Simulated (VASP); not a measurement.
# TaBiO (R3m) in VASP: single point with PBE

Aim: the single point of TaBiO with PBE.

Everything below comes from runs of VASP 6.6.1. Logs are shortened: lines on timing, memory, paths and dates and some standing lists are left out, and cuts for length are marked.

## (1) The cell of the first run

It takes space group R3m (No. 160, trigonal). Conventional cell: a = 5.058 Å, b = 5.058 Å, c = 8.552 Å, α = 90.00°, β = 90.00°, γ = 120.00°. Ta (site symmetry 3m) has 1 O at 1.78 Å within 2.4 Å. Bi (site symmetry 3m) has 7 Ta at 2.96 to 3.76 Å and 7 O at 2.98 to 3.69 Å within 3.9 Å. Within 2.4 Å of O (site symmetry 3m) lie 1 Ta at 1.78 Å.

The cell was generated, and may not be a known phase.

## (2) Single point, PBE

INCAR

```
PREC = Accurate
ENCUT = 600
EDIFF = 1E-6
ISMEAR = 0
SIGMA = 0.15
LREAL = False
LASPH = True
NELM = 120
ALGO = Normal
ISIF = 2
LWAVE = False
LCHARG = True
GGA = PE
LELF = True
LVHAR = True
NBANDS = 23
GGA_COMPAT = False
```

KPOINTS

```
regular mesh
0
Gamma
  4 4 4
```

POSCAR

```
TaBiO
1.0
    2.5287536519      1.4599766016      2.8508138235
   -2.5287536519      1.4599766016      2.8508138235
    0.0000000000     -2.9199532032      2.8508138235
Ta Bi O
1 1 1
Direct
    0.1160404969      0.1160404969      0.1160404969
    0.5056428985      0.5056428985      0.5056428985
    0.9079183546      0.9079183546      0.9079183546
```

Potentials or basis: VASP PAW PBE potentials, release 64 (Ta_pv, Bi_d, O).

Run with:

```sh
$ cat potpaw_PBE.64/Ta_pv/POTCAR potpaw_PBE.64/Bi_d/POTCAR potpaw_PBE.64/O/POTCAR > POTCAR
$ mpirun -np 1 vasp_std > vasp.out
```

OUTCAR:

```text
PREC = Accurate
   ENCUT = 600
   EDIFF = 1E-6
   ISMEAR = 0
   LREAL = False
   LASPH = True
   NELM = 120
   ISIF = 2
   GGA = PE

 ion  position               nearest neighbor table
   1  0.116  0.116  0.116-   3 1.78   2 2.96   2 2.96   2 2.96   2 3.33   2 3.76   2 3.76   2 3.76

   2  0.506  0.506  0.506-   1 2.96   1 2.96   1 2.96   1 3.33   1 3.76   1 3.76   1 3.76
   3  0.908  0.908  0.908-   1 1.78

  LATTYP: Found a trigonal (rhomboedric) cell.
 ALAT       =     4.0808413551
 COS(alpha) =     0.2320311261

  Lattice vectors:

 A1 = (   2.5287536519,   1.4599766016,   2.8508138235)
 A2 = (  -2.5287536519,   1.4599766016,   2.8508138235)
 A3 = (   0.0000000000,  -2.9199532032,   2.8508138235)

Analysis of symmetry for initial positions (statically):
=====================================================================
 Subroutine PRICEL returns:
 Original cell was already a primitive cell.

 Routine SETGRP: Setting up the symmetry group for a
 trigonal (rhombohedral) supercell.

 Subroutine GETGRP returns: Found  6 space group operations
 (whereof  6 operations were pure point group operations)
 out of a pool of 12 trial point group operations.

The static configuration has the point symmetry C_3v.

Analysis of symmetry for dynamics (positions and initial velocities):
=====================================================================
 Subroutine PRICEL returns:
 Original cell was already a primitive cell.

 Routine SETGRP: Setting up the symmetry group for a
 trigonal (rhombohedral) supercell.

 Subroutine GETGRP returns: Found  6 space group operations
 (whereof  6 operations were pure point group operations)
 out of a pool of 12 trial point group operations.

The dynamic configuration has the point symmetry C_3v.

 Subroutine INISYM returns: Found  6 space group operations
 (whereof  6 operations are pure point group operations),
 and found     1 'primitive' translations

----------------------------------------------------------------------------------------

                                     Primitive cell

  volume of cell :      63.1499

  direct lattice vectors                    reciprocal lattice vectors
     2.528753652  1.459976602  2.850813823     0.197725864  0.114157081  0.116925676
[... 72 lines left out ...]
   LSORBIT =      F    spin-orbit coupling
   LASPH  =      T    aspherical Exc in radial PAW
   ENCUT  =  600.0 eV  44.10 Ry    6.64 a.u.   8.15  8.15  8.15*2*pi/ulx,y,z
   NELM   =    120;   NELMIN=  2; NELMDL= -5     # of ELM steps
   EDIFF  = 0.1E-05   stopping-criterion for ELM
   LREAL  =      F    real-space projection
   EDIFFG = 0.1E-04   stopping-criterion for IOM
   NSW    =      0    number of steps for IOM
   IBRION =     -1    ionic relax: 0-MD 1-quasi-New 2-CG
   NFREE  =      0    steps in history (QN), initial steepest desc. (CG)
   ISIF   =      2    stress and relaxation
   ISYM   =      2    0-nonsym 1-usesym 2-fastsym
   POTIM  = 0.5000    time-step for ionic-motion
   TEBEG  =    0.0;   TEEND  =   0.0 temperature during run
   PSTRESS=    0.0 pullay stress
   NELECT =      32.0000    total number of electrons
   NUPDOWN=      -1.0000    fix difference up-down
   EMIN   =  10.00;   EMAX   =-10.00  energy-range for DOS
   EFERMI =   0.00;   METHOD = LEGACY
   ISMEAR =     0;   SIGMA  =   0.15  broadening in eV -4-tet -1-fermi 0-gaus
   EFERMI_NEDOS =   21; number of points for ismear=-14 and -15
   IALGO  =     38    algorithm
   IMIX   =      4    mixing-type and parameters
     AMIX     =   0.40;   BMIX     =  1.00
     AMIX_MAG =   1.60;   BMIX_MAG =  1.00
  volume/ion in A,a.u.               =      21.05       142.05
  Fermi-wavevector in a.u.,A,eV,Ry     =   1.305171  2.466415 23.177124  1.703471
  Thomas-Fermi vector in A             =   2.436058
   LORBIT       =      0    0 simple, 1 ext, 2 COOP (PROOUT), +10 PAW based schemes
   GGA     = PE    functional components
   LHFCALC =     F    Hartree Fock is set to
   AEXX    =    0.0000 exact exchange contribution
   IVDW    =     0    specifies the selected vdW correction
   LEPSILON=     F    determine dielectric tensor
   LRPA    =     F    only Hartree local field effects (RPA)
 non-spin polarized calculation
 Gauss-broadening in eV      SIGMA  =   0.15
  energy-cutoff  :      600.00
  volume of cell :       63.15
 maximum number of plane-waves:      2118
 NGX is ok and might be reduce to    36
   NGX = 17   NGY = 17   NGZ = 17

 number of electron      31.9999998 magnetization

 Free energy of the ion-electron system (eV)
  ---------------------------------------------------
  ext. energy  EPLUGINS =         0.00000000
  ---------------------------------------------------
  free energy    TOTEN  =       -21.67717954 eV

  energy without entropy =      -21.67140928  energy(sigma->0) =      -21.67429441

 E-fermi :   6.0470     XC(G=0): -10.6113

 val. band max:        5.7414968391   @ k =   0.2500   0.2500   0.0000
 cond. band min:       6.1588508373   @ k =  -0.2500   0.5000   0.2500
 fundamental gap:      0.4173539982
 Fermi energy:         6.0469506197

 k-point     1 :       0.0000    0.0000    0.0000
  band No.  band energies     occupation
      1     -30.2240      2.00000
      2     -29.7920      2.00000
      3     -29.7920      2.00000
      4     -16.3447      2.00000
      5     -16.3447      2.00000
      6     -16.3222      2.00000
[... 327 lines left out ...]
     22      12.3951      0.00000
     23      12.6102      0.00000

------------------------ aborting loop because EDIFF is reached ----------------------------------------

  FORCE on cell =-STRESS in cart. coord.  units (eV):
  Direction    XX          YY          ZZ          XY          YZ          ZX
  --------------------------------------------------------------------------------------
  -------------------------------------------------------------------------------------
  Total       -0.0252925     -0.0252925      0.6936798      0.0000000     -0.0000000      0.0000000
  in kB       -0.6416966     -0.6416966     17.5993704      0.0000000     -0.0000000      0.0000000
  external PRESSURE =       5.4386590 kB  Pullay stress =       0.0000000 kB

 VOLUME and BASIS-vectors are now :
 -----------------------------------------------------------------------------
  energy-cutoff  :      600.00
  volume of cell :       63.15
      direct lattice vectors                 reciprocal lattice vectors
     2.528753652  1.459976602  2.850813823     0.197725864  0.114157081  0.116925676
    -2.528753652  1.459976602  2.850813823    -0.197725864  0.114157081  0.116925676
     0.000000000 -2.919953203  2.850813823     0.000000000 -0.228314161  0.116925676

 POSITION                                       TOTAL-FORCE (eV/Angst)
 -----------------------------------------------------------------------------------
      0.00000      0.00000      0.99243         0.000000      0.000000      0.290260
      0.00000      0.00000      4.32448         0.000000     -0.000000      0.013974
      0.00000      0.00000      7.76492         0.000000     -0.000000     -0.304234
 -----------------------------------------------------------------------------------
    total drift:                               -0.000000     -0.000000     -0.000202

  FREE ENERGIE OF THE ION-ELECTRON SYSTEM (eV)
  ---------------------------------------------------
  free  energy   TOTEN  =       -21.6771795391 eV

  energy  without entropy=      -21.6714092792  energy(sigma->0) =      -21.67429441
```

stdout:

```text
POSCAR found type information on POSCAR TaBiO
 POSCAR found :  3 types and       3 ions
 scaLAPACK will be used
 LDA part: xc-table for (Slater+PW92), standard interpolation
 POSCAR, INCAR and KPOINTS ok, starting setup
 FFT: planning ... GRIDC
 FFT: planning ... GRID_SOFT
 FFT: planning ... GRID
 WAVECAR not read
 entering main loop
```

Wall time 24 s (1 thread of Intel Xeon 8481C, shared host); peak memory 0.22 GiB.

Results:

| Item | Value |
| --- | --- |
| Free energy | -21.6772 eV |
| Pressure | 0.5 GPa |
| Largest force | 0.304 eV/Å |
| Band gap on the k mesh | zero (bands 16 and 17 overlap by 0.83 eV) |

Forces on the atoms (eV/Å):
```
Ta   0.000  0.000  0.290
Bi   0.000  0.000  0.014
O    0.000  0.000 -0.304
```

Levels at points of the mesh, in eV from the Fermi level:
| k point | band 12 | band 13 | band 14 | band 15 | band 16 | band 17 | band 18 | band 19 | band 20 | band 21 |
| --- | --- | --- | --- | --- | --- | --- | --- | --- | --- | --- |
| (0.00, 0.00, 0.00) | -5.62 | -5.33 | -1.46 | -1.46 | 0.94 | 1.18 | 1.18 | 2.04 | 2.45 | 2.45 |
| (0.50, 0.00, 0.00) | -5.60 | -5.02 | -3.52 | -1.41 | -0.53 | 1.12 | 1.18 | 1.67 | 2.47 | 4.39 |
| (0.50, 0.50, 0.00) | -5.48 | -5.04 | -2.04 | -1.99 | -1.04 | 0.18 | 0.58 | 1.34 | 2.66 | 3.69 |
| (0.50, 0.50, 0.50) | -5.44 | -5.32 | -3.77 | -2.67 | -2.67 | 1.04 | 1.04 | 1.55 | 3.87 | 3.87 |

Caveat: the k points lie up to 0.40 Å⁻¹ apart, too coarse for converged energies and pressures of a metal; spin-orbit coupling is left out, which moves the levels of the heavy elements.

The gap in the log of VASP goes by the Fermi energy; the results here count the filled bands.